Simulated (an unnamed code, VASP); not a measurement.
**One calculation of HgTe, two programs**

Contents of INCAR:

```
SYSTEM = HgTe
PREC = Accurate ; ENCUT = 520
EDIFF = 1E-7 ; ISMEAR = -1
SIGMA = 0.02 ; LREAL = .FALSE.
LASPH = .TRUE. ; NELM = 60
ALGO = Normal ; ISIF = 2
LWAVE = .FALSE. ; LCHARG = .FALSE.
GGA = PE ; NBANDS = 16
```

File KPOINTS:

```
regular mesh
0
G
  6 6 6
  0 0 0
```

POSCAR

```
HgTe
1.0
    0.0000000000      3.1904831521      3.4211356199
    3.1904831521      0.0000000000      3.4211356199
    3.1904831521      3.1904831521      0.0000000000
Hg Te
1 1
Direct
    0.0000000000      0.0000000000      0.0000000000
    0.2500000000      0.2500000000      0.2500000000
```

Input for the unnamed code:

```yaml
crystal:
  lattice:
    - [0.0, 3.1904831521, 3.4211356199]
    - [3.1904831521, 0.0, 3.4211356199]
    - [3.1904831521, 3.1904831521, 0.0]
  atoms:
    - { symbol: Hg, position: [0.0, 0.0, 0.0] }
    - { symbol: Te, position: [0.25, 0.25, 0.25] }
kpoints:
  mp_grid: { grid: [6, 6, 6] }
  band_path:
    path:
      - [0.0, 0.0, 0.0]
      - [-0.5, -0.5, 0.0]
      - [-0.375, -0.375, 0.25]
      - [-0.375, 0.0, 0.375]
      - [0.0, 0.0, 0.5]
      - [-0.5, -0.25, 0.25]
    npoints: 1
hamiltonian:
  xc: pbe
scf:
  occupations: { method: fermi_dirac, width: 0.02 }
  n_extra_bands: 4
output:
  forces: true
  stress: true
  eigenvalues: true
```

Change from the starting cell: epitaxial_xy strain -3.0%.

Alike in both runs: task single point; functional PBE; k mesh 6 × 6 × 6; occupations fermi-dirac, width 0.02 eV; no spin polarisation.

|  | VASP | unnamed code |
| --- | --- | --- |
| version | VASP 6.6.1 | unnamed code |
| potentials or method | VASP PAW PBE potentials, release 64 (Hg, Te) | plane waves, PAW |
| plane-wave cutoff (eV) | 520 | 420 |
| valence electrons in the cell | 18 | 36 |

```csv
,VASP,unnamed code,unnamed code less VASP
pressure (GPa),2.2,2.1,-0.06
"traceless stress, the component that is largest in VASP (GPa)",-0.71,-0.71,+0.001
```

VASP's potentials hold 18 valence electrons a cell and the unnamed code's 36, so a difference there can come from the potentials and not from the codes.

Spin-orbit coupling is off throughout.
